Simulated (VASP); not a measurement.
# Ni (Im-3m) in VASP: notebook

The runs below take Ni through density of states, with PBE.

All numbers are computed with VASP 6.6.1; they aren't measurements. Logs are shortened: lines on timing, memory, paths and dates and some standing lists are left out, and cuts for length are marked.

## Step 1: The cell of the first run

The structure is cubic, space group Im-3m (No. 229). Conventional cell: a = 2.060 Å, b = 2.060 Å, c = 2.060 Å, α = 90.00°, β = 90.00°, γ = 90.00°. Within 2.4 Å of Ni (site symmetry m-3m) lie 14 Ni at 1.78 to 2.06 Å.

## Step 2: Density of states, PBE (volume scaled by 0.4)

POSCAR

```
Ni
1.0
   -1.0298799766      1.0298799766      1.0298799766
    1.0298799766     -1.0298799766      1.0298799766
    1.0298799766      1.0298799766     -1.0298799766
Ni
1
Direct
    0.0000000000      0.0000000000      0.0000000000
```

INCAR.step1

```
PREC = Accurate
ENCUT = 520
EDIFF = 1E-6
ISMEAR = -1
SIGMA = 0.1
LREAL = False
LASPH = True
NELM = 80
ALGO = Normal
ISIF = 2
LWAVE = False
LCHARG = True
LMAXMIX = 4
GGA = PE
NBANDS = 11
```

KPOINTS.step1

```
regular mesh
0
Gamma
  21 21 21
```

INCAR.step2

```
PREC = Accurate
ENCUT = 520
EDIFF = 1E-6
ISMEAR = -5
SIGMA = 0.1
LREAL = False
LASPH = True
NELM = 80
ALGO = Normal
ISIF = 2
LWAVE = False
LCHARG = False
LMAXMIX = 4
GGA = PE
LORBIT = 11
NBANDS = 11
NEDOS = 2001
ICHARG = 11
```

KPOINTS.step2

```
regular mesh
0
Gamma
  32 32 32
```

Potentials or basis: VASP PAW PBE potentials, release 64 (Ni).

Command:

```bash
$ cat potpaw_PBE.64/Ni/POTCAR > POTCAR
$ cp INCAR.step1 INCAR
$ cp KPOINTS.step1 KPOINTS
$ mpirun -np 1 vasp_std > vasp.out
$ cp INCAR.step2 INCAR
$ cp KPOINTS.step2 KPOINTS
$ mpirun -np 1 vasp_std > vasp.out
```

OUTCAR:

```text
PREC = Accurate
   ENCUT = 520
   EDIFF = 1E-6
   ISMEAR = -5
   LREAL = False
   LASPH = True
   NELM = 80
   ISIF = 2
   GGA = PE
   LORBIT = 11
   ICHARG = 11

 ion  position               nearest neighbor table
   1  0.000  0.000  0.000-

  LATTYP: Found a body centered cubic cell.
 ALAT       =     2.0597599532

  Lattice vectors:

 A1 = (  -1.0298799766,   1.0298799766,   1.0298799766)
 A2 = (   1.0298799766,  -1.0298799766,   1.0298799766)
 A3 = (   1.0298799766,   1.0298799766,  -1.0298799766)

Analysis of symmetry for initial positions (statically):
=====================================================================
 Subroutine PRICEL returns:
 Original cell was already a primitive cell.

 Routine SETGRP: Setting up the symmetry group for a
 body centered cubic supercell.

 Subroutine GETGRP returns: Found 48 space group operations
 (whereof 48 operations were pure point group operations)
 out of a pool of 48 trial point group operations.

The static configuration has the point symmetry O_h .

Analysis of symmetry for dynamics (positions and initial velocities):
=====================================================================
 Subroutine PRICEL returns:
 Original cell was already a primitive cell.

 Routine SETGRP: Setting up the symmetry group for a
 body centered cubic supercell.

 Subroutine GETGRP returns: Found 48 space group operations
 (whereof 48 operations were pure point group operations)
 out of a pool of 48 trial point group operations.

The dynamic configuration has the point symmetry O_h .

 Subroutine INISYM returns: Found 48 space group operations
 (whereof 48 operations are pure point group operations),
 and found     1 'primitive' translations

----------------------------------------------------------------------------------------

                                     Primitive cell

  volume of cell :       4.3694

  direct lattice vectors                    reciprocal lattice vectors
    -1.029879977  1.029879977  1.029879977     0.000000000  0.485493467  0.485493467
     1.029879977 -1.029879977  1.029879977     0.485493467  0.000000000  0.485493467
     1.029879977  1.029879977 -1.029879977     0.485493467  0.485493467  0.000000000

  length of vectors
     1.783804445  1.783804445  1.783804445     0.686591445  0.686591445  0.686591445

  position of ions in fractional coordinates (direct lattice)
     0.000000000  0.000000000  0.000000000

  ion indices of the primitive-cell ions
   primitive index   ion index
                 1           1

----------------------------------------------------------------------------------------

 KPOINTS: regular mesh

Automatic generation of k-mesh.
 Grid dimensions read from file:
 generate k-points for:   32   32   32

 Generating k-lattice:

  Cartesian coordinates                     Fractional coordinates (reciprocal lattice)
     0.000000000  0.015171671  0.015171671     0.031250000  0.000000000  0.000000000
     0.015171671  0.000000000  0.015171671     0.000000000  0.031250000  0.000000000
     0.015171671  0.015171671  0.000000000     0.000000000  0.000000000  0.031250000

  Length of vectors
     0.021455983  0.021455983  0.021455983

  Shift w.r.t. Gamma in fractional coordinates (k-lattice)
     0.000000000  0.000000000  0.000000000

 TETIRR: Found  39615 inequivalent tetrahedra from   196608

 Subroutine IBZKPT returns following result:
 ===========================================

 Found    897 irreducible k-points:

 Following reciprocal coordinates:
            Coordinates               Weight
  0.000000  0.000000  0.000000      1.000000
  0.031250  0.000000  0.000000     12.000000
  0.062500  0.000000  0.000000     12.000000
  0.093750  0.000000  0.000000     12.000000
  0.125000  0.000000  0.000000     12.000000
  0.156250  0.000000  0.000000     12.000000
[... 16 lines left out ...]
  0.187500  0.031250  0.000000     48.000000
  0.218750  0.031250 -0.000000     48.000000
 [... further k-points ...]
   k-points           NKPTS =    897   k-points in BZ     NKDIM =    897   number of bands    NBANDS=     11
   number of dos      NEDOS =   2001   number of ions     NIONS =      1
   total plane-waves  NPLWV =   2744
   dimension x,y,z NGX =    14 NGY =   14 NGZ =   14
   dimension x,y,z NGXF=    28 NGYF=   28 NGZF=   28
   ions per type =               1
   NGX,Y,Z   is equivalent  to a cutoff of  13.05, 13.05, 13.05 a.u.
   NGXF,Y,Z  is equivalent  to a cutoff of  26.10, 26.10, 26.10 a.u.
 SYSTEM =  unknown system
   PREC   = accura    normal or accurate (medium, high low for compatibility)
   ISTART =      0    job   : 0-new  1-cont  2-samecut
   ICHARG =     11    charge: 1-file 2-atom 10-const
   ISPIN  =      1    spin polarized calculation?
   LNONCOLLINEAR =      F non collinear calculations
   LSORBIT =      F    spin-orbit coupling
   LASPH  =      T    aspherical Exc in radial PAW
   ENCUT  =  520.0 eV  38.22 Ry    6.18 a.u.   3.32  3.32  3.32*2*pi/ulx,y,z
   NELM   =     80;   NELMIN=  2; NELMDL=  0     # of ELM steps
   EDIFF  = 0.1E-05   stopping-criterion for ELM
   LREAL  =      F    real-space projection
   EDIFFG = 0.1E-04   stopping-criterion for IOM
   NSW    =      0    number of steps for IOM
   IBRION =     -1    ionic relax: 0-MD 1-quasi-New 2-CG
   NFREE  =      0    steps in history (QN), initial steepest desc. (CG)
   ISIF   =      2    stress and relaxation
   ISYM   =      2    0-nonsym 1-usesym 2-fastsym
   POTIM  = 0.5000    time-step for ionic-motion
   TEBEG  =    0.0;   TEEND  =   0.0 temperature during run
   PSTRESS=    0.0 pullay stress
   NELECT =      10.0000    total number of electrons
   NUPDOWN=      -1.0000    fix difference up-down
   EMIN   =  10.00;   EMAX   =-10.00  energy-range for DOS
   EFERMI =   0.00;   METHOD = LEGACY
   ISMEAR =    -5;   SIGMA  =   0.10  broadening in eV -4-tet -1-fermi 0-gaus
   EFERMI_NEDOS =   21; number of points for ismear=-14 and -15
   IALGO  =     38    algorithm
   IMIX   =      4    mixing-type and parameters
     AMIX     =   0.40;   BMIX     =  1.00
     AMIX_MAG =   1.60;   BMIX_MAG =  1.00
  volume/ion in A,a.u.               =       4.37        29.49
  Fermi-wavevector in a.u.,A,eV,Ry     =   2.157421  4.076934 63.327841  4.654465
  Thomas-Fermi vector in A             =   3.131997
   LORBIT       =     11    0 simple, 1 ext, 2 COOP (PROOUT), +10 PAW based schemes
   GGA     = PE    functional components
   LHFCALC =     F    Hartree Fock is set to
   AEXX    =    0.0000 exact exchange contribution
   IVDW    =     0    specifies the selected vdW correction
   LEPSILON=     F    determine dielectric tensor
   LRPA    =     F    only Hartree local field effects (RPA)
 non-spin polarized calculation
 Fermi weights with tetrahedron method with Bloechl corrections
  energy-cutoff  :      520.00
  volume of cell :        4.37
 maximum number of plane-waves:       135
 NGX is ok and might be reduce to    14

 number of electron       9.9999987 magnetization

 Free energy of the ion-electron system (eV)
  ---------------------------------------------------
  ext. energy  EPLUGINS =         0.00000000
  ---------------------------------------------------
  free energy    TOTEN  =         8.04696879 eV

  energy without entropy =        8.04696879  energy(sigma->0) =        8.04696879

 E-fermi :  31.1433     XC(G=0): -19.5991

 val. band max:       31.1498742656   @ k =  -0.3750   0.4687   0.1875
 cond. band min:      31.0886326489   @ k =  -0.3750   0.3750   0.0312
 fundamental gap:     -0.0612416167
 Fermi energy:        31.1433175422

 k-point     1 :       0.0000    0.0000    0.0000
  band No.  band energies     occupation
      1      15.0096      2.00000
      2      24.1433      2.00000
      3      24.1433      2.00000
      4      24.1433      2.00000
      5      28.5910      2.00000
      6      28.5910      2.00000
      7      65.2621      0.00000
      8      65.2621      0.00000
      9      65.2621      0.00000
     10      74.1130      0.00000
     11      82.2927      0.00000

 k-point     2 :       0.0312    0.0000    0.0000
  band No.  band energies     occupation
      1      15.0985      2.00000
      2      24.1011      2.00000
      3      24.1352      2.00000
      4      24.2095      2.00000
      5      28.5396      2.00000
      6      28.5941      2.00000
      7      65.1952      0.00000
      8      65.2737      0.00000
      9      65.3631      0.00000
     10      74.1097      0.00000
     11      81.9558      0.00000

 k-point     3 :       0.0625    0.0000    0.0000
  band No.  band energies     occupation
      1      15.3601      2.00000
      2      23.9774      2.00000
      3      24.1077      2.00000
      4      24.4069      2.00000
      5      28.3981      2.00000
      6      28.6041      2.00000
      7      64.9844      0.00000
      8      65.2910      0.00000
      9      65.6615      0.00000
     10      74.0994      0.00000
     11      81.0997      0.00000

 k-point     4 :       0.0938    0.0000    0.0000
  band No.  band energies     occupation
      1      15.7790      2.00000
      2      23.7795      2.00000
      3      24.0530      2.00000
      4      24.7314      2.00000
      5      28.2023      2.00000
      6      28.6225      2.00000
      7      64.6046      0.00000
      8      65.2629      0.00000
      9      66.1461      0.00000
     10      74.0988      0.00000
     11      80.1563      0.00000

 k-point     5 :       0.1250    0.0000    0.0000
  band No.  band energies     occupation
      1      16.3257      2.00000
      2      23.5185      2.00000
      3      23.9663      2.00000
      4      25.1760      2.00000
      5      28.0032      2.00000
      6      28.6514      2.00000
      7      64.0230      0.00000
      8      65.1101      0.00000
      9      66.7914      0.00000
     10      74.0769      0.00000
     11      79.4061      0.00000
[... 211 lines left out ...]
 k-point    21 :       0.1250    0.0312    0.0000
  band No.  band energies     occupation
      1      16.6907      2.00000
      2      23.3696      2.00000
      3      23.8436      2.00000
      4      25.5213      2.00000
      5      27.8726      2.00000
      6      28.7022      2.00000
      7      63.5804      0.00000
      8      65.0211      0.00000
      9      67.1306      0.00000
     10      74.0505      0.00000
     11      79.1303      0.00000

 k-point    22 :       0.1562    0.0312    0.0000
  band No.  band energies     occupation
      1      17.3252      2.00000
      2      23.0401      2.00000
      3      23.7437      2.00000
      4      26.1347      2.00000
      5      27.7550      2.00000
      6      28.7616      2.00000
      7      62.6835      0.00000
      8      64.5015      0.00000
      9      67.9574      0.00000
     10      74.0174      0.00000
     11      79.0412      0.00000

 k-point    23 :       0.1875    0.0312    0.0000
  band No.  band energies     occupation
      1      17.9038      2.00000
      2      22.6856      2.00000
      3      23.7366      2.00000
      4      26.8379      2.00000
      5      27.7280      2.00000
      6      28.8359      2.00000
      7      61.5603      0.00000
      8      63.7531      0.00000
      9      68.8662      0.00000
     10      73.9781      0.00000
     11      79.4329      0.00000

 k-point    24 :       0.2188    0.0313   -0.0000
  band No.  band energies     occupation
      1      18.2983      2.00000
      2      22.3218      2.00000
      3      23.9549      2.00000
      4      27.6014      2.00000
      5      27.8019      2.00000
      6      28.9256      2.00000
      7      60.2349      0.00000
      8      62.8328      0.00000
      9      69.8165      0.00000
     10      73.9482      0.00000
     11      79.4781      0.00000

 [... further k-points ...]
[... 5 lines left out ...]
  --------------------------------------------------------------------------------------
  -------------------------------------------------------------------------------------
  Total       41.6305181     41.6305181     41.6305181     -0.0000000     -0.0000000      0.0000000
  in kB    15265.2022922  15265.2022922  15265.2022922     -0.0000000     -0.0000000      0.0000000
  external PRESSURE =   15265.2022922 kB  Pullay stress =       0.0000000 kB

 VOLUME and BASIS-vectors are now :
 -----------------------------------------------------------------------------
  energy-cutoff  :      520.00
  volume of cell :        4.37
      direct lattice vectors                 reciprocal lattice vectors
    -1.029879977  1.029879977  1.029879977     0.000000000  0.485493467  0.485493467
     1.029879977 -1.029879977  1.029879977     0.485493467  0.000000000  0.485493467
     1.029879977  1.029879977 -1.029879977     0.485493467  0.485493467  0.000000000

 POSITION                                       TOTAL-FORCE (eV/Angst)
 -----------------------------------------------------------------------------------
      0.00000      0.00000      0.00000         0.000000     -0.000000     -0.000000
 -----------------------------------------------------------------------------------
    total drift:                               -0.000000     -0.000000      0.000000

  FREE ENERGIE OF THE ION-ELECTRON SYSTEM (eV)
  ---------------------------------------------------
  free  energy   TOTEN  =         8.0469687877 eV

  energy  without entropy=        8.0469687877  energy(sigma->0) =        8.04696879

 total charge

# of ion       s       p       d       tot
------------------------------------------
    1        1.170   1.950  10.010  13.130
```

Run time: 31 s. Hardware: 1 thread of Intel Xeon 6975P-C (Granite Rapids), shared host; peak memory 0.22 GiB.

Caveat: the cell differs from its parent crystal (volume scaled by 0.4); the run has no spin polarisation; tetrahedron occupations give inexact forces and stress in metals. Spin polarisation is off, so any magnetic state and its effect on volume and gap are missing.

## Step 3: Density of states, PBE (volume scaled by 0.8)

POSCAR

```
Ni
1.0
   -1.2975674614      1.2975674614      1.2975674614
    1.2975674614     -1.2975674614      1.2975674614
    1.2975674614      1.2975674614     -1.2975674614
Ni
1
Direct
    0.0000000000      0.0000000000      0.0000000000
```

INCAR.step1

```
PREC     = Accurate       # precision mode
ENCUT    = 520            # plane-wave cutoff, eV
EDIFF    = 1E-7           # SCF threshold, eV
ISMEAR   = -1             # smearing method
SIGMA    = 0.1            # smearing width, eV
LREAL    = False          # projectors in reciprocal space
LASPH    = True           # aspherical terms in the spheres
NELM     = 80             # most SCF steps
ALGO     = Normal         # electronic algorithm
ISIF     = 2              # what is computed and relaxed
LWAVE    = False          # write WAVECAR
LCHARG   = True           # write CHGCAR
LMAXMIX  = 4              # l up to which the mixer works
GGA      = PE             # functional
NBANDS   = 11             # bands
```

KPOINTS.step1

```
Automatic mesh
0
Gamma
  21 21 21
```

INCAR.step2

```
PREC     = Accurate       # precision mode
ENCUT    = 520            # plane-wave cutoff, eV
EDIFF    = 1E-7           # SCF threshold, eV
ISMEAR   = -5             # smearing method
SIGMA    = 0.1            # smearing width, eV
LREAL    = False          # projectors in reciprocal space
LASPH    = True           # aspherical terms in the spheres
NELM     = 80             # most SCF steps
ALGO     = Normal         # electronic algorithm
ISIF     = 2              # what is computed and relaxed
LWAVE    = False          # write WAVECAR
LCHARG   = False          # write CHGCAR
LMAXMIX  = 4              # l up to which the mixer works
GGA      = PE             # functional
LORBIT   = 10             # projections on sites
NEDOS    = 2001           # points of the DOS
ICHARG   = 11             # starting density
```

KPOINTS.step2

```
Automatic mesh
0
Gamma
  32 32 32
```

Potentials or basis: VASP PAW PBE potentials, release 64 (Ni).

Command:

```bash
$ cat potpaw_PBE.64/Ni/POTCAR > POTCAR
$ cp INCAR.step1 INCAR
$ cp KPOINTS.step1 KPOINTS
$ mpirun -np 1 vasp_std > vasp.out
$ cp INCAR.step2 INCAR
$ cp KPOINTS.step2 KPOINTS
$ mpirun -np 1 vasp_std > vasp.out
```

Run time: 53 s. Hardware: 1 thread of Intel Xeon 6975P-C (Granite Rapids), shared host; peak memory 0.24 GiB.

It converged, with:

* Valence electrons inside the program's atomic spheres: Ni 9.80

Levels at points of the mesh, in eV from the Fermi level:
| k point | band 1 | band 2 | band 3 | band 4 | band 5 | band 6 | band 7 | band 8 | band 9 |
| --- | --- | --- | --- | --- | --- | --- | --- | --- | --- |
| (0.00, 0.00, 0.00) | -10.46 | -2.59 | -2.59 | -2.59 | -0.78 | -0.78 | 28.73 | 28.73 | 28.73 |
| (0.50, 0.00, 0.00) | -5.81 | -3.91 | -0.82 | -0.54 | 0.03 | 0.57 | 8.57 | 21.10 | 23.67 |
| (0.50, 0.50, 0.50) | -5.48 | -5.48 | 0.26 | 0.26 | 0.26 | 11.33 | 11.33 | 11.33 | 18.13 |

Caveat: the cell differs from its parent crystal (volume scaled by 0.8); the run has no spin polarisation; tetrahedron occupations give inexact forces and stress in metals.

## Step 4: Density of states, PBE

This run uses another cell than the first one, of 10.92 Å³/atom, 2.500 times its volume.

POSCAR

```
Ni
1.0
   -1.3977621757      1.3977621757      1.3977621757
    1.3977621757     -1.3977621757      1.3977621757
    1.3977621757      1.3977621757     -1.3977621757
Ni
1
Direct
    0.0000000000      0.0000000000      0.0000000000
```

INCAR.step1

```
PREC = Accurate ; ENCUT = 520
EDIFF = 1E-6 ; ISMEAR = -1
SIGMA = 0.1 ; LREAL = F
LASPH = T ; NELM = 60
ALGO = Normal ; ISIF = 2
LWAVE = F ; LCHARG = T
LMAXMIX = 4 ; GGA = PE
NBANDS = 11
```

KPOINTS.step1 is that of step 3.

INCAR.step2

```
PREC = Accurate ; ENCUT = 520
EDIFF = 1E-6 ; ISMEAR = -5
SIGMA = 0.1 ; LREAL = F
LASPH = T ; NELM = 60
ALGO = Normal ; ISIF = 2
LWAVE = F ; LCHARG = F
LMAXMIX = 4 ; GGA = PE
LORBIT = 10 ; NEDOS = 2001
ICHARG = 11
```

KPOINTS.step2 is that of step 3.

Command:

```bash
$ cat potpaw_PBE.64/Ni/POTCAR > POTCAR
$ cp INCAR.step1 INCAR
$ cp KPOINTS.step1 KPOINTS
$ mpirun -np 1 vasp_std > vasp.out
$ cp INCAR.step2 INCAR
$ cp KPOINTS.step2 KPOINTS
$ mpirun -np 1 vasp_std > vasp.out
```

Run time: 57 s. Hardware: 1 thread of Intel Xeon 6975P-C (Granite Rapids), shared host; peak memory 0.26 GiB.

It converged, with:

```yaml
Valence_electrons_inside_the_program's_atomic_spheres: Ni 9.31
```

Levels at points of the mesh, in eV from the Fermi level:
```
           k point  band 3  band 4  band 5  band 6  band 7  band 8
(0.00, 0.00, 0.00)   -1.87   -1.87   -0.55   -0.55   26.45   26.45
(0.50, 0.00, 0.00)   -0.60   -0.39    0.35    0.40    6.70   19.13
(0.50, 0.50, 0.50)    0.18    0.18    0.18    9.86    9.86    9.86
```

Caveat: the run has no spin polarisation; tetrahedron occupations give inexact forces and stress in metals. Spin polarisation is off, so any magnetic state and its effect on volume and gap are missing.
